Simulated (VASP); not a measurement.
Wanted: the native input for a VASP 6.6.1 run.

```yaml
Task: single point
Functional: PBE
Potentials_or_basis: VASP PAW PBE potentials, release 64 (In_d, Sb, Te)
Cutoff: 500 eV
k_mesh: 6 × 6 × 8
Occupations: gaussian, width 0.1 eV
Spin: no spin polarisation
Dipole_correction: no
Further_INCAR_settings: ALGO = Normal; EDIFF = 1e-06; NBANDS = 26
```

The structure of InSbTe3 lies in POSCAR:

```
InSbTe3
1.0
    6.4368784994      0.0000000000      0.0000000000
   -3.2184392497      5.5745003016      0.0000000000
    0.0000000000      0.0000000000      5.6437032609
In Sb Te
1 1 3
Direct
    0.0000000000      0.0000000000      0.5000000000
    0.0000000000      0.0000000000      0.0000000000
    0.5000000000      0.0000000000      0.5000000000
    0.0000000000      0.5000000000      0.5000000000
    0.5000000000      0.5000000000      0.5000000000
```

The input as run:

INCAR

```
SYSTEM = InSbTe3
PREC = Accurate
ENCUT = 500
EDIFF = 1E-6
ISMEAR = 0
SIGMA = 0.1
LREAL = .False.
LASPH = .True.
NELM = 120
ALGO = Normal
ISIF = 2
LWAVE = .False.
LCHARG = .False.
GGA = PE
NBANDS = 26
GGA_COMPAT = .False.
```

KPOINTS

```
Automatic mesh
0
Gamma
  6 6 8
  0 0 0
```

Potentials or basis: VASP PAW PBE potentials, release 64 (In_d, Sb, Te).

Run with:

```console
$ cat potpaw_PBE.64/In_d/POTCAR potpaw_PBE.64/Sb/POTCAR potpaw_PBE.64/Te/POTCAR > POTCAR
$ mpirun -np 1 vasp_std > vasp.out
```

It gave:

| Property | Result |
| --- | --- |
| Pressure | 0.0 GPa |
| Band gap on the k mesh | zero (bands 18 and 19 overlap by 0.70 eV) |

Caveat: spin-orbit coupling is left out, which moves the levels of the heavy elements.

Run time: 2.6 min on 1 thread of Intel Xeon 8481C, with other jobs on the host, peak memory 0.42 GiB.
